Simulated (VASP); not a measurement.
# Li17Nb16O48 (a cell with a defect) in VASP: a series of runs, part 2 of 3

VASP 6.6.1. The steps go on from the part before.

**3. Single point, PBE**

Contents of INCAR:

```
SYSTEM = Li17Nb16O48
  PREC = Accurate
  ENCUT = 520
  EDIFF = 1E-6
  ISMEAR = -1
  SIGMA = 0.01
  LREAL = Auto
  LASPH = .True.
  NELM = 60
  ALGO = Normal
  ISIF = 2
  LWAVE = .False.
  LCHARG = .False.
  GGA = PE
  NBANDS = 320
  NELECT = 546.0
```

Contents of KPOINTS:

```
regular mesh
0
Gamma
  1 1 1
  0 0 0
```

Contents of POSCAR:

```
Li17Nb16O48
1.0
    5.1899002700      2.9963903200      9.3444465000
   -5.1899002700      2.9963903200      9.3444465000
    0.0000000000     -5.9927806400      9.3444465000
Li Nb O
17 16 48
Direct
    0.3072023352      0.3861691705      0.3761617191
    0.1205069446      0.1063363448      0.1002769954
    0.3625583476      0.3558865431      0.8566679851
    0.1066758686      0.1154827816      0.6088382419
    0.3627772664      0.8593049194      0.3581306176
    0.1108972779      0.6069320505      0.1130853758
    0.3555688683      0.8570370786      0.8671129536
    0.1131052497      0.6081970369      0.6049827963
    0.8653979353      0.3640281855      0.3604022335
    0.6114660651      0.0965604097      0.1040079244
    0.8635008537      0.3557924464      0.8588756958
    0.6120197115      0.1125557786      0.6032391643
    0.8605569605      0.8659146742      0.3520375633
    0.6116443269      0.6051573044      0.1139715718
    0.8586869089      0.8594437635      0.8618203177
    0.6064914887      0.6038330561      0.6106328548
    0.5423974317      0.2322379071      0.2800496016
    0.5021614993      0.4975775961      0.4981955335
    0.2524582030      0.2471609914      0.2496343864
    0.5057983996      0.5001645727      0.9971450770
    0.2518600956      0.2502352088      0.7428952897
    0.4985067144      0.9832894403      0.5147796724
    0.2504918989      0.7527624367      0.2479178981
    0.5008197920      0.9997209010      0.9963544414
    0.2492762143      0.7474873292      0.7510718152
    0.9892351014      0.5057254250      0.5029081542
    0.7746830132      0.2511118734      0.2419762971
    1.0082030399      0.4999655280      0.9935512503
    0.7491650695      0.2487687488      0.7509846436
    1.0029340611      0.9969973381      0.5033386447
    0.7521516692      0.7482995721      0.2468641294
    1.0009420384      0.9987518229      0.9988717573
    0.7527878786      0.7505148099      0.7492649729
    0.1345018259      0.3279828077      0.4460801487
    0.3335561876      0.4332927862      0.1527843078
    0.4441710458      0.1226482971      0.3301408997
    0.1951107406      0.0711206895      0.3937344651
    0.3909369187      0.1942786118      0.0705454073
    0.0760039526      0.3919707178      0.1932459808
    0.1422879300      0.3211736410      0.9421504147
    0.3229423981      0.4433697603      0.6388479011
    0.4462745387      0.1391268254      0.8184698015
    0.2000069258      0.0703524113      0.8844683994
    0.3877123391      0.2018856469      0.5601022129
    0.0702139215      0.3920391808      0.6937827314
    0.1414344937      0.8223207952      0.4457124629
    0.3222566570      0.9453069724      0.1401458588
    0.4448818013      0.6400277477      0.3215745055
    0.1852459370      0.5808246366      0.3930451643
    0.3898880062      0.6945183301      0.0722313522
    0.0725103667      0.8945986108      0.1921253334
    0.1402661894      0.8184894340      0.9476891297
    0.3155868634      0.9416576607      0.6479191472
    0.4445733381      0.6381629925      0.8235700515
    0.1982603884      0.5665809535      0.8927977703
    0.3898936360      0.6942906220      0.5732462811
    0.0697367686      0.8877827385      0.6973022097
    0.6446534979      0.3201842572      0.4454921130
    0.8275069330      0.4481046521      0.1412466526
    0.9536180109      0.1414966250      0.3178252316
    0.6911684714      0.0867352768      0.3752345357
    0.9016576711      0.1958138573      0.0647734478
    0.5916743808      0.3978648763      0.1824473341
    0.6411458220      0.3168644462      0.9506262679
    0.8143736169      0.4477128140      0.6438172522
    0.9452899112      0.1407409251      0.8210501236
    0.6948732789      0.0696408407      0.8913367647
    0.8912474393      0.1956939966      0.5725210053
    0.5710959776      0.3895711022      0.6963329362
    0.6404275799      0.8142625195      0.4511377097
    0.8208638373      0.9464936117      0.1413515366
    0.9436564262      0.6429541162      0.3196011311
    0.6958449868      0.5711027054      0.3894804334
    0.8923717999      0.6968192946      0.0682093733
    0.5731241268      0.8898959171      0.1936294965
    0.6415253757      0.8199731207      0.9442518068
    0.8211843516      0.9481476776      0.6373404259
    0.9466947084      0.6412408620      0.8181645661
    0.6968631166      0.5737863778      0.8838210780
    0.8870347889      0.7003439183      0.5687847424
    0.5713152644      0.8959407701      0.6920820280
```

Potentials or basis: VASP PAW PBE potentials, release 64 (Li_sv, Nb_sv, O).

Started as:

```sh
$ cat potpaw_PBE.64/Li_sv/POTCAR potpaw_PBE.64/Nb_sv/POTCAR potpaw_PBE.64/O/POTCAR > POTCAR
$ mpirun -np 1 vasp_gam > vasp.out
```

OUTCAR:

```text
SYSTEM = Li17Nb16O48
   PREC = Accurate
   ENCUT = 520
   EDIFF = 1E-6
   ISMEAR = -1
   LREAL = Auto
   LASPH = .True.
   NELM = 60
   ISIF = 2
   GGA = PE
   NELECT = 546.0

 ion  position               nearest neighbor table
   1  0.307  0.386  0.376-  49 1.85  34 1.96  35 2.10  44 2.11  17 2.18  26 2.73
   2  0.121  0.106  0.100-  47 2.03  40 2.07  60 2.15  51 2.22  62 2.23  43 2.23
   3  0.363  0.356  0.857-  69 2.06  38 2.09  55 2.09  42 2.24  41 2.25  40 2.25
   4  0.107  0.115  0.609-  66 2.07  34 2.08  53 2.11  68 2.23  37 2.25
   5  0.363  0.859  0.358-  75 2.07  56 2.10  37 2.11  47 2.26  48 2.26  46 2.27
   6  0.111  0.607  0.113-  72 2.07  52 2.08  39 2.21  35 2.22  55 2.28  74 2.28
   7  0.356  0.857  0.867-  43 2.04  50 2.04  81 2.16  52 2.24  53 2.27  54 2.28
   8  0.113  0.608  0.605-  41 2.08  46 2.09  78 2.11  49 2.16  45 2.25
   9  0.865  0.364  0.360-  73 2.05  39 2.07  68 2.08  59 2.26
  10  0.611  0.097  0.104-  71 2.07  75 2.12  67 2.13  64 2.14  36 2.19  38 2.21
  11  0.864  0.356  0.859-  62 2.06  45 2.06  79 2.12  66 2.23  65 2.27  64 2.28
  12  0.612  0.113  0.603-  58 2.05  77 2.08  42 2.10  81 2.24
  13  0.861  0.866  0.352-  51 2.07  80 2.11  61 2.14  71 2.20  72 2.27
  14  0.612  0.605  0.114-  48 2.07  63 2.08  59 2.10  76 2.12
  15  0.859  0.859  0.862-  74 2.05  67 2.07  57 2.07  76 2.26  78 2.28
  16  0.606  0.604  0.611-  65 2.05  70 2.08  54 2.10  69 2.19  56 2.21  73 2.24
  17  0.542  0.232  0.280-  36 1.74  63 1.75  61 1.87   1 2.18  27 2.48  22 2.58
[... 50 lines left out ...]
  68  0.891  0.196  0.573-  29 1.87   9 2.08  30 2.18   4 2.23
  69  0.571  0.390  0.696-  29 1.88   3 2.06  18 2.18  16 2.19
  70  0.640  0.814  0.451-  22 1.85  16 2.08  31 2.21
  71  0.821  0.946  0.141-  32 1.88  10 2.07  31 2.19  13 2.20
  72  0.944  0.643  0.320-  26 1.88   6 2.07  31 2.15  13 2.27
  73  0.696  0.571  0.389-  31 1.88   9 2.05  18 2.17  16 2.24
  74  0.892  0.697  0.068-  31 1.87  15 2.05  28 2.19   6 2.28
  75  0.573  0.890  0.194-  31 1.88   5 2.07  10 2.12  24 2.19
  76  0.642  0.820  0.944-  24 1.88  14 2.12  33 2.15  15 2.26
  77  0.821  0.948  0.637-  30 1.88  12 2.08  33 2.16
  78  0.947  0.641  0.818-  28 1.89   8 2.11  33 2.14  15 2.28
  79  0.697  0.574  0.884-  33 1.87  11 2.12  20 2.13
  80  0.887  0.700  0.569-  33 1.87  13 2.11  26 2.14
  81  0.571  0.896  0.692-  33 1.92  22 2.06   7 2.16  12 2.24
[... 299 lines left out ...]
   IVDW    =     0    specifies the selected vdW correction
   LEPSILON=     F    determine dielectric tensor
   LRPA    =     F    only Hartree local field effects (RPA)
 non-spin polarized calculation
  energy-cutoff  :      520.00
  volume of cell :      871.89
 maximum number of plane-waves:     11751
 NGX is ok and might be reduce to    84
   NGX = 41   NGY = 41   NGZ = 41

 number of electron     546.0000000 magnetization

 Free energy of the ion-electron system (eV)
  ---------------------------------------------------
  ext. energy  EPLUGINS =         0.00000000
  ---------------------------------------------------
  free energy    TOTEN  =      -648.14575244 eV

  energy without entropy =     -648.14575244  energy(sigma->0) =     -648.14575244

 E-fermi :   3.6785     XC(G=0): -10.6786

 val. band max:        3.3833661675   @ k =   0.0000   0.0000   0.0000
 cond. band min:       6.8607229207   @ k =   0.0000   0.0000   0.0000
 fundamental gap:      3.4773567532
 Fermi energy:         3.6784651361

 k-point     1 :       0.0000    0.0000    0.0000
  band No.  band energies     occupation
      1     -50.9430      2.00000
      2     -50.8892      2.00000
      3     -50.8842      2.00000
      4     -50.8806      2.00000
      5     -50.8653      2.00000
      6     -50.8542      2.00000
[... 277 lines left out ...]
    284       7.2805      0.00000
    285       7.4507      0.00000
 [bands above 285 left out]

------------------------ aborting loop because EDIFF is reached ----------------------------------------

  FORCE on cell =-STRESS in cart. coord.  units (eV):
  Direction    XX          YY          ZZ          XY          YZ          ZX
  --------------------------------------------------------------------------------------
  -------------------------------------------------------------------------------------
  Total       -3.7261829     -4.5037508     -3.2912927      2.4296730      4.0987067     -0.7987821
  in kB       -6.8471923     -8.2760424     -6.0480429      4.4647401      7.5317378     -1.4678331
  external PRESSURE =      -7.0570925 kB  Pullay stress =       0.0000000 kB

 VOLUME and BASIS-vectors are now :
 -----------------------------------------------------------------------------
  energy-cutoff  :      520.00
  volume of cell :      871.89
      direct lattice vectors                 reciprocal lattice vectors
     5.189900270  2.996390320  9.344446500     0.096340965  0.055622482  0.035671811
    -5.189900270  2.996390320  9.344446500    -0.096340965  0.055622482  0.035671811
     0.000000000 -5.992780640  9.344446500     0.000000000 -0.111244964  0.035671811

 POSITION                                       TOTAL-FORCE (eV/Angst)
 -----------------------------------------------------------------------------------
     -0.40983     -0.17664      9.99420         0.099881     -0.073234      0.076286
      0.07354      0.07877      3.05676        -0.010188     -0.002182     -0.004529
      0.03463     -2.98108     14.71856        -0.003018      0.000907     -0.004665
     -0.04571     -2.98296      7.76521         0.001350     -0.003788     -0.000060
     -2.57693      1.51564     14.76621        -0.005316     -0.000764      0.001109
     -2.57437      1.47320      7.76444        -0.000668     -0.001623      0.004319
[... 73 lines left out ...]
      0.96891      1.34780     20.14815         0.015277     -0.002196     -0.017027
     -1.68477      0.24898     20.17782        -0.006026      0.014134     -0.012531
 -----------------------------------------------------------------------------------
    total drift:                                0.016224     -0.001779      0.018277

  FREE ENERGIE OF THE ION-ELECTRON SYSTEM (eV)
  ---------------------------------------------------
  free  energy   TOTEN  =      -648.1457524423 eV

  energy  without entropy=     -648.1457524423  energy(sigma->0) =     -648.14575244
```

Run time: 9 min. Hardware: 1 thread of Intel Xeon 6975P-C (Granite Rapids), shared host; peak memory 1.1 GiB.

Results:

| Item | Value |
| --- | --- |
| Free energy | -648.1458 eV |
| Largest force | 0.296 eV/Å |

Forces on the atoms (eV/Å):
```
Li   0.100 -0.073  0.076
Li  -0.010 -0.002 -0.005
Li  -0.003  0.001 -0.005
Li   0.001 -0.004  0.000
Li  -0.005 -0.001  0.001
Li  -0.001 -0.002  0.004
Li  -0.008  0.002 -0.003
Li   0.001 -0.004 -0.002
Li  -0.004  0.002  0.003
Li   0.015  0.014 -0.062
Li  -0.003 -0.002  0.003
Li  -0.005  0.000 -0.008
Li  -0.006 -0.006 -0.006
Li  -0.002  0.004  0.006
Li  -0.005  0.001  0.000
Li  -0.002  0.005  0.005
Li   0.080  0.190 -0.213
Nb  -0.002  0.003  0.028
Nb   0.017  0.005  0.039
Nb  -0.025  0.010  0.053
Nb  -0.001 -0.005  0.029
Nb  -0.005 -0.005  0.063
Nb  -0.010 -0.021  0.028
Nb   0.000 -0.005  0.026
Nb  -0.010  0.006  0.043
Nb   0.003  0.005  0.046
Nb  -0.019 -0.009  0.044
Nb  -0.008  0.005  0.043
Nb  -0.005  0.007  0.038
Nb  -0.008  0.014  0.031
Nb   0.006 -0.010  0.040
Nb  -0.015  0.000  0.040
Nb   0.002 -0.004  0.045
O    0.003 -0.006 -0.012
O    0.043 -0.020  0.017
O    0.012 -0.052 -0.120
O   -0.019 -0.015 -0.017
O   -0.002 -0.007 -0.016
O   -0.011  0.014  0.001
O    0.003  0.007 -0.012
O    0.009 -0.003 -0.004
O   -0.011  0.004 -0.019
O   -0.014 -0.009 -0.010
O   -0.003  0.001 -0.028
O    0.002  0.011 -0.006
O    0.003  0.008 -0.016
O    0.008 -0.001 -0.011
O   -0.006 -0.008 -0.006
O   -0.021  0.002  0.001
O    0.008 -0.002 -0.018
O    0.007  0.001 -0.006
O   -0.007  0.006 -0.005
O    0.007 -0.023 -0.009
O   -0.013 -0.006 -0.016
O   -0.015 -0.017 -0.011
O   -0.001 -0.008 -0.007
O   -0.002  0.007 -0.009
O    0.004  0.003  0.003
O    0.011 -0.006  0.004
O   -0.005 -0.015 -0.001
O    0.004  0.007 -0.013
O    0.002 -0.023 -0.001
O   -0.002  0.066  0.049
O    0.007 -0.006  0.001
O    0.012 -0.011 -0.009
O   -0.011 -0.012  0.000
O   -0.015 -0.010 -0.009
O   -0.002 -0.016 -0.004
O   -0.005  0.009  0.000
O    0.003  0.006 -0.004
O   -0.002 -0.006 -0.006
O   -0.012  0.001 -0.012
O   -0.017 -0.009  0.001
O    0.001 -0.006 -0.003
O   -0.003  0.012 -0.013
O   -0.001  0.009 -0.013
O    0.007 -0.009 -0.008
O   -0.015 -0.006 -0.009
O   -0.013  0.004 -0.015
O    0.015 -0.002 -0.017
O   -0.006  0.014 -0.013
```

Caveat: the k points lie up to 0.73 Å⁻¹ apart; the cell carries a net charge on a neutralising background, which shifts energy and pressure; the cell is charged against a uniform background, so pressure and absolute levels hang on convention; the cutoff is under 1.25 times the usual one of these potentials, so pressure, stress and relaxed cells hold a basis-set (Pulay) error.

**4. Single point, PBE**

INCAR, as its differences from that of step 3:

```diff
@@ -3,3 +3,3 @@
   ENCUT = 520
-  EDIFF = 1E-6
+  EDIFF = 1E-7
   ISMEAR = -1
@@ -8,3 +8,3 @@
   LASPH = .True.
-  NELM = 60
+  NELM = 80
   ALGO = Normal
```

KPOINTS is that of step 3.

Contents of POSCAR:

```
Li17Nb16O48
1.0
    5.1899002700      2.9963903200      9.3444465000
   -5.1899002700      2.9963903200      9.3444465000
    0.0000000000     -5.9927806400      9.3444465000
Li Nb O
17 16 48
Direct
    0.3329617203      0.3715435792      0.3712586850
    0.1169222761      0.1069608130      0.1031896808
    0.3625381270      0.3561243236      0.8577704607
    0.1081207372      0.1137622714      0.6090693650
    0.3627849031      0.8596755687      0.3575997276
    0.1112951449      0.6070798163      0.1127137502
    0.3559557571      0.8592534823      0.8646330498
    0.1123372421      0.6077585154      0.6061880411
    0.8656147090      0.3640351285      0.3612606568
    0.6108534874      0.0894376877      0.0928364864
    0.8624239261      0.3569051563      0.8604007336
    0.6103708823      0.1117607231      0.6058469966
    0.8594674115      0.8645037318      0.3547112056
    0.6112538832      0.6059464595      0.1122988417
    0.8586074694      0.8596429421      0.8612332422
    0.6082362022      0.6059294141      0.6095682988
    0.5990137448      0.2051134974      0.2137548763
    0.5005384386      0.4992106674      0.4995042741
    0.2520915429      0.2479656447      0.2492026000
    0.5016398994      0.5026636185      0.9980619513
    0.2499004414      0.2502366714      0.7464262872
    0.4988851075      0.9908461987      0.5100219162
    0.2496838480      0.7506235318      0.2494955914
    0.4997752749      0.9981156794      0.9964200785
    0.2497928548      0.7488667994      0.7502574165
    0.9942093840      0.5025791277      0.5016470297
    0.7674330724      0.2538284054      0.2485894438
    1.0065844336      0.5009113255      0.9946363897
    0.7500378705      0.2496440546      0.7503383677
    1.0031799641      0.9964380233      0.5028582160
    0.7518122920      0.7485407455      0.2483785754
    0.9998225731      0.9997271956      0.9998206060
    0.7526988244      0.7496003063      0.7484790187
    0.1374213298      0.3252274434      0.4456240710
    0.3283182277      0.4391238251      0.1468898982
    0.4448192334      0.1314434621      0.3262485447
    0.1959925313      0.0710608436      0.3930197498
    0.3913478931      0.1928396470      0.0709067986
    0.0751303012      0.3918523795      0.1936278756
    0.1415867643      0.3215121870      0.9437120353
    0.3226717363      0.4438994993      0.6396110354
    0.4457944721      0.1392695068      0.8187444757
    0.1964772301      0.0709193261      0.8883372799
    0.3875704386      0.1979852926      0.5675721721
    0.0699104992      0.3922403925      0.6945117314
    0.1418779957      0.8210334354      0.4454779261
    0.3215263582      0.9443639527      0.1400659434
    0.4456347687      0.6390610289      0.3217746659
    0.1903628053      0.5753324379      0.3921112679
    0.3908528727      0.6940642868      0.0717689000
    0.0719867155      0.8917645106      0.1940788283
    0.1391827835      0.8201081994      0.9474713920
    0.3178596276      0.9430662464      0.6456552167
    0.4456106048      0.6388200978      0.8214281409
    0.1974111072      0.5686654473      0.8918882057
    0.3901067797      0.6945347876      0.5724575450
    0.0704255894      0.8890779293      0.6963542145
    0.6446052450      0.3196581531      0.4477369810
    0.8250001776      0.4494457548      0.1414450997
    0.9529121940      0.1416201111      0.3190113436
    0.6918260811      0.0839379068      0.3765059727
    0.8955233837      0.1957078167      0.0709055831
    0.5851210556      0.3921674442      0.1886864994
    0.6386044936      0.3125390757      0.9597458558
    0.8168588507      0.4462756218      0.6441300188
    0.9448699118      0.1412598647      0.8218389833
    0.6947879231      0.0701743792      0.8898339449
    0.8906393508      0.1956581735      0.5731461892
    0.5711639995      0.3903641862      0.6973874065
    0.6395740945      0.8184519055      0.4490065888
    0.8165416947      0.9509803089      0.1415801567
    0.9439499616      0.6424564996      0.3204829410
    0.6957164517      0.5715674380      0.3903779097
    0.8921910330      0.6973416241      0.0692497009
    0.5731549874      0.8892920834      0.1929480347
    0.6416926433      0.8191952835      0.9440975371
    0.8219582667      0.9473712739      0.6374781821
    0.9468282554      0.6411959855      0.8188017814
    0.6968913168      0.5726577157      0.8852068431
    0.8893164512      0.6987237715      0.5686222399
    0.5724113075      0.8948352295      0.6919833329
```

Started as:

```sh
$ cat potpaw_PBE.64/Li_sv/POTCAR potpaw_PBE.64/Nb_sv/POTCAR potpaw_PBE.64/O/POTCAR > POTCAR
$ mpirun -np 1 vasp_gam > vasp.out
```

It took 10 min on 1 thread of Intel Xeon 6975P-C (Granite Rapids), shared host; peak memory 1.1 GiB.

Results (log left out):

```
Free energy   : -648.6828 eV
Largest force : 0.676 eV/Å
```

Forces on the atoms (eV/Å):
```
Li   0.187  0.052  0.049
Li  -0.026 -0.028  0.000
Li  -0.008 -0.008  0.010
Li   0.012 -0.005  0.001
Li  -0.008 -0.002 -0.002
Li  -0.003  0.003  0.001
Li  -0.013  0.017  0.001
Li  -0.007 -0.014  0.000
Li  -0.003 -0.005  0.005
Li   0.022  0.031 -0.137
Li  -0.018 -0.011  0.012
Li  -0.008 -0.025  0.000
Li  -0.006 -0.024  0.001
Li  -0.011  0.008 -0.011
Li  -0.005  0.003 -0.003
Li  -0.009  0.013  0.023
Li   0.392  0.455 -0.312
Nb  -0.010 -0.008  0.040
Nb   0.004  0.004  0.040
Nb  -0.041 -0.007  0.038
Nb  -0.019 -0.037  0.051
Nb  -0.039  0.037  0.069
Nb  -0.005 -0.021  0.023
Nb  -0.002 -0.012  0.020
Nb  -0.009  0.010  0.044
Nb   0.033  0.012  0.053
Nb  -0.054 -0.050  0.036
Nb  -0.023 -0.009  0.044
Nb  -0.005  0.008  0.043
Nb  -0.009  0.010  0.028
Nb   0.001 -0.018  0.049
Nb  -0.017 -0.007  0.044
Nb  -0.004 -0.007  0.029
O    0.016  0.005 -0.008
O   -0.047  0.023 -0.053
O   -0.062  0.005  0.017
O   -0.009 -0.005 -0.007
O    0.008 -0.012 -0.012
O   -0.010  0.002 -0.011
O   -0.004 -0.002  0.001
O   -0.002 -0.009  0.003
O   -0.018 -0.005 -0.011
O   -0.032 -0.032  0.001
O    0.023 -0.051  0.013
O   -0.005  0.004 -0.003
O    0.006  0.006 -0.018
O    0.005 -0.009 -0.021
O   -0.006 -0.009 -0.004
O    0.030 -0.003 -0.016
O    0.010 -0.007 -0.007
O    0.011 -0.013 -0.016
O   -0.018  0.009 -0.002
O    0.007  0.009  0.002
O   -0.012  0.008 -0.013
O   -0.029 -0.006 -0.010
O   -0.002 -0.005 -0.005
O   -0.006  0.015  0.002
O   -0.008 -0.007  0.007
O   -0.007 -0.008 -0.014
O   -0.010 -0.020  0.001
O    0.012 -0.016  0.001
O   -0.029 -0.059 -0.009
O   -0.010 -0.047 -0.027
O    0.008 -0.063  0.015
O    0.022 -0.013  0.004
O   -0.017 -0.013  0.003
O   -0.013  0.003 -0.022
O   -0.001 -0.013 -0.006
O   -0.009  0.005  0.010
O   -0.025  0.026 -0.003
O   -0.041 -0.006 -0.003
O   -0.015 -0.011 -0.004
O   -0.019 -0.010  0.006
O    0.001 -0.011  0.006
O   -0.001  0.006 -0.018
O    0.002  0.006 -0.018
O    0.011 -0.011 -0.004
O   -0.014 -0.011 -0.003
O   -0.010 -0.018 -0.009
O    0.024 -0.002 -0.009
O    0.005  0.010 -0.015
```

Levels at points of the mesh, in eV from the Fermi level:
| k point | band 271 | band 272 | band 273 | band 274 | band 275 | band 276 |
| --- | --- | --- | --- | --- | --- | --- |
| (0.00, 0.00, 0.00) | -0.37 | -0.28 | -0.27 | 3.23 | 3.37 | 3.41 |

Caveat: the k points lie up to 0.73 Å⁻¹ apart; the cell carries a net charge on a neutralising background, which shifts energy and pressure; the cell is charged against a uniform background, so pressure and absolute levels hang on convention; the cutoff is under 1.25 times the usual one of these potentials, so pressure, stress and relaxed cells hold a basis-set (Pulay) error.

[end of part 2 of 3]
